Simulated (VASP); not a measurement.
Wanted: the native input for a VASP 6.6.1 run.

```yaml
Task: single point
Functional: PBE
Potentials_or_basis: VASP PAW PBE potentials, release 64 (Sn_d, Be)
Cutoff: 600 eV
k_mesh: 6 × 6 × 6, shifted
Occupations: fermi-dirac, width 0.02 eV
Spin: no spin polarisation
Dipole_correction: no
Further_INCAR_settings: ALGO = Normal; EDIFF = 1e-06; NBANDS = 16; ISYM = 0
```

The structure of Be2Sn lies in POSCAR:

```
Be2Sn
1.0
    0.0000000000      2.9015655568      2.9015655568
    2.9015655568      0.0000000000      2.9015655568
    2.9015655568      2.9015655568      0.0000000000
Sn Be
1 2
Direct
    0.0000000000      0.0000000000      0.0000000000
    0.2500000000      0.2500000000      0.2500000000
    0.7500000000      0.7500000000      0.7500000000
```

The input as run:

INCAR

```
SYSTEM = Be2Sn
PREC = Accurate
ENCUT = 600
EDIFF = 1E-6
ISMEAR = -1
SIGMA = 0.02
LREAL = .FALSE.
LASPH = .TRUE.
NELM = 120
ALGO = Normal
ISIF = 2
LWAVE = .FALSE.
LCHARG = .FALSE.
GGA = PE
ISYM = 0
NBANDS = 16
GGA_COMPAT = .FALSE.
```

KPOINTS

```
Automatic mesh
0
Gamma
  6 6 6
  0.5 0.5 0.5
```

Potentials or basis: VASP PAW PBE potentials, release 64 (Sn_d, Be).

Launch:

```sh
$ cat potpaw_PBE.64/Sn_d/POTCAR potpaw_PBE.64/Be/POTCAR > POTCAR
$ mpirun -np 1 vasp_std > vasp.out
```

Results of the run:

| Quantity | Value |
| --- | --- |
| Pressure | 0.5 GPa |
| Band gap on the k mesh | zero (bands 9 and 10 overlap by 0.50 eV) |

Caveat: the structure was generated, so it needn't be the stable form of Be2Sn; spin-orbit coupling is left out, which moves the levels of the heavy elements.

Run time: 5.3 min on 1 thread of Intel Xeon 8481C (shared host), peak memory 0.52 GiB.
